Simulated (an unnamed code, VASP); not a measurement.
**PtSe2 in VASP and in the unnamed code**

```
CELL_PARAMETERS angstrom
5.55504 3.20720 0.00000
-5.55504 3.20720 0.00000
0.00000 0.00000 20.62000
ATOMIC_POSITIONS crystal
Se 0.33333 0.33333 0.35496
Se 0.66679 0.00085 0.35496
Se 0.99928 0.66679 0.35496
Se 0.33290 0.99967 0.47851
Se 0.66605 0.66723 0.47851
Se 0.00046 0.33408 0.47851
Pt 0.99980 0.00032 0.41672
Pt 0.33314 0.66699 0.41650
Pt 0.66647 0.33366 0.41684
```

Alike in both runs: task single point; functional LDA; k mesh 6 × 6 × 1; occupations gaussian, width 0.04 eV; no spin polarisation.

|  | VASP | unnamed code |
| --- | --- | --- |
| version | VASP 6.6.1 | unnamed code |
| potentials or method | VASP PAW LDA potentials, release 64 (Se, Pt), cutoff 400 eV | scalar-relativistic, plane waves, PAW |
| valence electrons in the cell | 66 | 150 |

|  | VASP | unnamed code | unnamed code less VASP |
| --- | --- | --- | --- |
| gap on the k mesh at the Fermi level (eV) | 1.43 | 1.44 | +0.010 |
| least direct gap on the mesh (eV) | 1.55 | 1.56 | +0.010 |
| rms of the force components (eV/Å) | 0.021 | 0.010 | -0.0109 |

LDA's correlation is that of Perdew and Zunger in VASP and of Perdew and Wang (1992) in the unnamed code. VASP's potentials hold 66 valence electrons a cell and the unnamed code's 150, so a difference there can come from the potentials and not from the codes. The unnamed code's warnings: structure snapped to symmetry.

Neither program's run includes spin-orbit coupling.

Cost of the runs:

|  | VASP | unnamed code |
| --- | --- | --- |
| wall time | not given | 26 s |
| run on | 1 core | 4 threads |
| processor | AMD EPYC 9R45 | Intel Xeon at 2.5 GHz (Skylake/Cascade Lake) |
| launch command | `mpirun -np 1 vasp_std > vasp.out` | `dft run input.yaml --threads 4 --pin off --max-ram 12288MiB --backend cpu --events-out ev --progress --plain --runs-dir out` |

Each run was timed once on a host shared with other jobs, which can slow it. A time includes anything else that the run computed. The unnamed code was a development build. These times show the scale of the cost.
